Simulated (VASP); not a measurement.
# Cr (Im-3m) in VASP: further runs, part 2 of 2

VASP 6.6.1. The steps go on from the part before.

## (5) Single point, PBE, collinear spin, antiferromagnetic start

This run uses another cell than the first one, of 13.08 Å³/atom, 0.962 times its volume.

File INCAR:

```
SYSTEM = Cr
PREC = Accurate
ENCUT = 500
EDIFF = 1E-6
ISMEAR = 0
SIGMA = 0.1
LREAL = .False.
LASPH = .True.
NELM = 200
ALGO = Normal
ISIF = 2
LWAVE = .False.
LCHARG = .False.
ISPIN = 2
MAGMOM = -3 3
LORBIT = 11
LMAXMIX = 4
GGA = PE
NBANDS = 23
GGA_COMPAT = .False.
```

File KPOINTS:

```
regular mesh
0
Gamma
  2 2 2
  0 0 0
```

File POSCAR:

```
Cr
1.0
    2.9688993551      0.0000000000      0.0000000000
    0.0000000000      2.9688993551      0.0000000000
    0.0000000000      0.0000000000      2.9688993551
Cr
2
Direct
    0.0000000000      0.0000000000      0.0000000000
    0.5000000000      0.5000000000      0.5000000000
```

Potentials or basis: VASP PAW PBE potentials, release 64 (Cr_pv).

The run is started by

```sh
cat potpaw_PBE.64/Cr_pv/POTCAR > POTCAR
mpirun -np 1 vasp_std > vasp.out
```

OUTCAR:

```text
SYSTEM = Cr
   PREC = Accurate
   ENCUT = 500
   EDIFF = 1E-6
   ISMEAR = 0
   LREAL = .False.
   LASPH = .True.
   NELM = 200
   ISIF = 2
   ISPIN = 2
   LORBIT = 11
   GGA = PE

 ion  position               nearest neighbor table
   1  0.000  0.000  0.000-   2 2.57   2 2.57   2 2.57   2 2.57   2 2.57   2 2.57   2 2.57   2 2.57

   2  0.500  0.500  0.500-   1 2.57   1 2.57   1 2.57   1 2.57   1 2.57   1 2.57   1 2.57   1 2.57

  LATTYP: Found a simple cubic cell.
 ALAT       =     2.9688993551

  Lattice vectors:

 A1 = (   2.9688993551,   0.0000000000,   0.0000000000)
 A2 = (   0.0000000000,   2.9688993551,   0.0000000000)
 A3 = (   0.0000000000,   0.0000000000,   2.9688993551)

Analysis of symmetry for initial positions (statically):
=====================================================================
 Subroutine PRICEL returns following result:

  LATTYP: Found a body centered cubic cell.
 ALAT       =     2.9688993551
[... 12 lines left out ...]
 Subroutine GETGRP returns: Found 48 space group operations
 (whereof 48 operations were pure point group operations)
 out of a pool of 48 trial point group operations.

The static configuration has the point symmetry O_h .

Analysis of symmetry for dynamics (positions and initial velocities):
=====================================================================
 Subroutine PRICEL returns following result:

  LATTYP: Found a body centered cubic cell.
 ALAT       =     2.9688993551
[... 12 lines left out ...]
 Subroutine GETGRP returns: Found 48 space group operations
 (whereof 48 operations were pure point group operations)
 out of a pool of 48 trial point group operations.

The dynamic configuration has the point symmetry O_h .

Analysis of structural, dynamic, and magnetic symmetry:
=====================================================================
 Subroutine PRICEL returns following result:

  LATTYP: Found a body centered cubic cell.
 ALAT       =     2.9688993551
[... 12 lines left out ...]
 Subroutine GETGRP returns: Found 48 space group operations
 (whereof 48 operations were pure point group operations)
 out of a pool of 48 trial point group operations.

The overall configuration has the point symmetry O_h .

 Subroutine INISYM returns: Found 48 space group operations
 (whereof 48 operations are pure point group operations),
 and found     2 'primitive' translations

----------------------------------------------------------------------------------------

                                     Primitive cell

  volume of cell :      13.0845

  direct lattice vectors                    reciprocal lattice vectors
     1.484449678  1.484449678 -1.484449678     0.336825160  0.336825160  0.000000000
    -1.484449678  1.484449678  1.484449678    -0.000000000  0.336825160  0.336825160
     1.484449678 -1.484449678  1.484449678     0.336825160  0.000000000  0.336825160

  length of vectors
     2.571142263  2.571142263  2.571142263     0.476342709  0.476342709  0.476342709

  position of ions in fractional coordinates (direct lattice)
     0.000000000  0.000000000  0.000000000

  ion indices of the primitive-cell ions
   primitive index   ion index
                 1           1

----------------------------------------------------------------------------------------

 KPOINTS: regular mesh

Automatic generation of k-mesh.
 Grid dimensions read from file:
 generate k-points for:    2    2    2

 Generating k-lattice:

[... 38 lines left out ...]
   ENCUT  =  500.0 eV  36.75 Ry    6.06 a.u.   5.41  5.41  5.41*2*pi/ulx,y,z
   NELM   =    200;   NELMIN=  2; NELMDL= -5     # of ELM steps
   EDIFF  = 0.1E-05   stopping-criterion for ELM
   LREAL  =      F    real-space projection
   EDIFFG = 0.1E-04   stopping-criterion for IOM
   NSW    =      0    number of steps for IOM
   IBRION =     -1    ionic relax: 0-MD 1-quasi-New 2-CG
   NFREE  =      0    steps in history (QN), initial steepest desc. (CG)
   ISIF   =      2    stress and relaxation
   ISYM   =      2    0-nonsym 1-usesym 2-fastsym
   POTIM  = 0.5000    time-step for ionic-motion
   TEBEG  =    0.0;   TEEND  =   0.0 temperature during run
   PSTRESS=    0.0 pullay stress
   NELECT =      24.0000    total number of electrons
   NUPDOWN=      -1.0000    fix difference up-down
   EMIN   =  10.00;   EMAX   =-10.00  energy-range for DOS
   EFERMI =   0.00;   METHOD = LEGACY
   ISMEAR =     0;   SIGMA  =   0.10  broadening in eV -4-tet -1-fermi 0-gaus
   EFERMI_NEDOS =   21; number of points for ismear=-14 and -15
   IALGO  =     38    algorithm
   IMIX   =      4    mixing-type and parameters
     AMIX     =   0.40;   BMIX     =  1.00
     AMIX_MAG =   1.60;   BMIX_MAG =  1.00
  volume/ion in A,a.u.               =      13.08        88.30
  Fermi-wavevector in a.u.,A,eV,Ry     =   1.590559  3.005721 34.421077  2.529878
  Thomas-Fermi vector in A             =   2.689235
   LORBIT       =     11    0 simple, 1 ext, 2 COOP (PROOUT), +10 PAW based schemes
   GGA     = PE    functional components
   LHFCALC =     F    Hartree Fock is set to
   AEXX    =    0.0000 exact exchange contribution
   IVDW    =     0    specifies the selected vdW correction
   LEPSILON=     F    determine dielectric tensor
   LRPA    =     F    only Hartree local field effects (RPA)
 spin polarized calculation
 Gauss-broadening in eV      SIGMA  =   0.10
  energy-cutoff  :      500.00
  volume of cell :       26.17
 maximum number of plane-waves:       691
 NGX is ok and might be reduce to    24
   NGX = 11   NGY = 11   NGZ = 11

 number of electron      24.0000014 magnetization      -0.0000000

 number of electron      24.0000014 magnetization       0.0000000

 Free energy of the ion-electron system (eV)
  ---------------------------------------------------
  ext. energy  EPLUGINS =         0.00000000
  ---------------------------------------------------
  free energy    TOTEN  =       -17.15330351 eV

  energy without entropy =      -17.08617227  energy(sigma->0) =      -17.11973789

 E-fermi :  10.1557     XC(G=0): -12.8803

 val. band max:        9.5654211864   @ k =   0.5000   0.0000   0.0000
 cond. band min:      10.1971080241   @ k =   0.5000   0.5000   0.0000
 fundamental gap:      0.6316868377
 Fermi energy:        10.1556673532

 spin component 1

 k-point     1 :       0.0000    0.0000    0.0000
  band No.  band energies     occupation
      1     -33.8905      1.00000
      2     -33.8905      1.00000
      3     -33.8905      1.00000
      4     -32.3291      1.00000
      5     -32.3291      1.00000
      6     -32.3291      1.00000
[... 93 lines left out ...]
     22      19.0170      0.00000
     23      19.0170      0.00000
 Fermi energy:        10.1556673532

 spin component 2

 k-point     1 :       0.0000    0.0000    0.0000
  band No.  band energies     occupation
      1     -33.8905      1.00000
      2     -33.8905      1.00000
      3     -33.8905      1.00000
      4     -32.3291      1.00000
      5     -32.3291      1.00000
      6     -32.3291      1.00000
[... 93 lines left out ...]
     22      19.0170      0.00000
     23      19.0170      0.00000

------------------------ aborting loop because EDIFF is reached ----------------------------------------

  FORCE on cell =-STRESS in cart. coord.  units (eV):
  Direction    XX          YY          ZZ          XY          YZ          ZX
  --------------------------------------------------------------------------------------
  -------------------------------------------------------------------------------------
  Total       -1.3780977     -1.3780977     -1.3780977      0.0000000      0.0000000     -0.0000000
  in kB      -84.3731283    -84.3731283    -84.3731283      0.0000000      0.0000000     -0.0000000
  external PRESSURE =     -84.3731283 kB  Pullay stress =       0.0000000 kB

 VOLUME and BASIS-vectors are now :
 -----------------------------------------------------------------------------
  energy-cutoff  :      500.00
  volume of cell :       26.17
      direct lattice vectors                 reciprocal lattice vectors
     2.968899355  0.000000000  0.000000000     0.336825160  0.000000000  0.000000000
     0.000000000  2.968899355  0.000000000     0.000000000  0.336825160  0.000000000
     0.000000000  0.000000000  2.968899355     0.000000000  0.000000000  0.336825160

 POSITION                                       TOTAL-FORCE (eV/Angst)
 -----------------------------------------------------------------------------------
      0.00000      0.00000      0.00000         0.000000      0.000000      0.000000
      1.48445      1.48445      1.48445        -0.000000     -0.000000     -0.000000
 -----------------------------------------------------------------------------------
    total drift:                                0.000000      0.000000     -0.000000

  FREE ENERGIE OF THE ION-ELECTRON SYSTEM (eV)
  ---------------------------------------------------
  free  energy   TOTEN  =       -17.1533035138 eV

  energy  without entropy=      -17.0861722651  energy(sigma->0) =      -17.11973789

 total charge

# of ion       s       p       d       tot
------------------------------------------
    1        0.366   6.291   4.209  10.866
    2        0.366   6.291   4.209  10.866
--------------------------------------------------
tot          0.733  12.581   8.419  21.733

 magnetization (x)

# of ion       s       p       d       tot
------------------------------------------
    1       -0.008  -0.013  -1.479  -1.501
    2        0.008   0.013   1.479   1.501
--------------------------------------------------
tot          0.000   0.000  -0.000  -0.000
```

stdout:

```text
POSCAR found type information on POSCAR Cr
 POSCAR found :  1 types and       2 ions
 scaLAPACK will be used
 LDA part: xc-table for (Slater+PW92), standard interpolation
 POSCAR, INCAR and KPOINTS ok, starting setup
 FFT: planning ... GRIDC
 FFT: planning ... GRID_SOFT
 FFT: planning ... GRID
 WAVECAR not read
 entering main loop
```

Wall time 22 s (1 thread of Intel Xeon 8259CL, shared host); peak memory 0.14 GiB.

What came out:

- Free energy: -17.1533 eV
- Pressure: -8.4 GPa
- Band gap on the k mesh: zero (filled and empty bands overlap)
- Net moment: 0.00 μB per cell
- Site moments: Cr -1.50, +1.50 μB
- Valence electrons inside the program's atomic spheres: Cr 10.87

Caveat: the k points lie up to 1.06 Å⁻¹ apart.

## (6) Single point, PBE, collinear spin, antiferromagnetic start

This run uses another cell than the first one, of 13.08 Å³/atom, 0.962 times its volume.

INCAR, as its differences from that of step 5:

```diff
@@ -5,3 +5,3 @@
 ISMEAR = 0
-SIGMA = 0.1
+SIGMA = 0.082
 LREAL = .False.
@@ -12,3 +12,3 @@
 LWAVE = .False.
-LCHARG = .False.
+LCHARG = .True.
 ISPIN = 2
@@ -18,2 +18,4 @@
 GGA = PE
+LELF = .True.
+LVHAR = .True.
 NBANDS = 23
```

KPOINTS is that of step 5.

POSCAR is that of step 5.

Potentials or basis: VASP PAW PBE potentials, release 64 (Cr_pv).

The run is started by

```sh
cat potpaw_PBE.64/Cr_pv/POTCAR > POTCAR
mpirun -np 1 vasp_std > vasp.out
```

It took 36 s on 1 thread of Intel Xeon 8259CL, shared host; peak memory 0.14 GiB.

The run converged. Its results:

```
Free energy                                           : -17.1412 eV
Pressure                                              : -8.3 GPa
Band gap on the k mesh                                : zero (filled and empty bands overlap)
Net moment                                            : 0.00 μB per cell
Site moments                                          : Cr -1.50, +1.50 μB
Valence electrons inside the program's atomic spheres : Cr 10.87
```

Levels at points of the mesh, in eV from the Fermi level:
Spin up:
| k point | band 9 | band 10 | band 11 | band 12 | band 13 | band 14 | band 15 | band 16 |
| --- | --- | --- | --- | --- | --- | --- | --- | --- |
| (0.00, 0.00, 0.00) | -4.20 | -1.36 | -1.36 | -1.36 | 0.67 | 0.67 | 2.04 | 2.04 |
| (0.50, 0.00, 0.00) | -2.29 | -1.58 | -1.50 | -1.50 | -0.61 | 0.05 | 0.05 | 1.14 |
| (0.50, 0.50, 0.00) | -2.63 | -2.63 | 0.03 | 0.03 | 0.49 | 0.61 | 0.68 | 1.39 |
| (0.50, 0.50, 0.50) | -3.10 | -2.04 | -2.04 | -2.04 | 0.54 | 0.54 | 1.44 | 1.44 |
Spin down:
```csv
k point,band 8,band 9,band 10,band 11,band 12,band 13,band 14,band 15,band 16,band 17
"(0.00, 0.00, 0.00)",-4.20,-4.20,-1.36,-1.36,-1.36,0.67,0.67,2.04,2.04,2.04
"(0.50, 0.00, 0.00)",-4.35,-2.29,-1.58,-1.50,-1.50,-0.61,0.05,0.05,1.14,1.31
"(0.50, 0.50, 0.00)",-4.32,-2.63,-2.63,0.03,0.03,0.49,0.61,0.68,1.39,2.28
"(0.50, 0.50, 0.50)",-3.10,-3.10,-2.04,-2.04,-2.04,0.54,0.54,1.44,1.44,6.05
```

Caveat: the k points lie up to 1.06 Å⁻¹ apart.

## (7) Summary

```csv
spin,smearing,gap on the mesh (eV),pressure (GPa),moment (μB)
"collinear, zero start",gaussian 0.1 eV,none,-23.3,0.00
"collinear, antiferromagnetic start",gaussian 0.1 eV,none,-8.4,0.00
"collinear, antiferromagnetic start",gaussian 0.082 eV,none,-8.3,0.00
```

Alike in all rows: task single point; level PBE; potentials or basis VASP PAW PBE potentials, release 64 (Cr_pv); cell as given; k mesh 2 × 2 × 2; cutoff (eV) 500.

Caveats: all runs use coarse meshes.

Absolute energies hang on the potentials; compare differences alone.
